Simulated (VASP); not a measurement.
Here is a VASP 6.6.1 calculation.

INCAR

```
PREC     = Accurate       # precision mode
ENCUT    = 520            # plane-wave cutoff, eV
EDIFF    = 1E-7           # SCF threshold, eV
ISMEAR   = 0              # smearing method
SIGMA    = 0.1            # smearing width, eV
LREAL    = F              # projectors in reciprocal space
LASPH    = T              # aspherical terms in the spheres
NELM     = 60             # most SCF steps
ALGO     = Normal         # electronic algorithm
ISIF     = 2              # what is computed and relaxed
LWAVE    = F              # write WAVECAR
LCHARG   = F              # write CHGCAR
GGA      = PE             # functional
NBANDS   = 16             # bands
```

File KPOINTS:

```
regular mesh
0
Gamma
  4 4 4
```

The input POSCAR:

```
AcSe
1.0
    0.0000000000      3.5653111841      3.5653111841
    3.5653111841      0.0000000000      3.5653111841
    3.5653111841      3.5653111841      0.0000000000
Ac Se
1 1
Direct
    0.0000000000      0.0000000000      0.0000000000
    0.2500000000      0.2500000000      0.2500000000
```

Potentials or basis: VASP PAW PBE potentials, release 64 (Ac, Se).

Command:

```console
$ cat potpaw_PBE.64/Ac/POTCAR potpaw_PBE.64/Se/POTCAR > POTCAR
$ mpirun -np 1 vasp_std > vasp.out
```

Q: Predict the band gap on the k mesh.

A: Zero (an odd number of electrons rules out a gap without spin polarisation).

Q: Predict the pressure.

A: -1.4 GPa.

Caveat: the k points lie up to 0.38 Å⁻¹ apart, too coarse for converged energies and pressures of a metal; spin-orbit coupling is left out, which moves the levels of the heavy elements; an odd number of electrons without spin polarisation forces a metal; a magnetic or distorted state may lie lower.

The PBE single point behind this (2 atoms in its input) needed 15 s of wall time on one MPI rank of Intel Xeon 6975P-C (Granite Rapids). The host was shared with other jobs, which can slow a run.
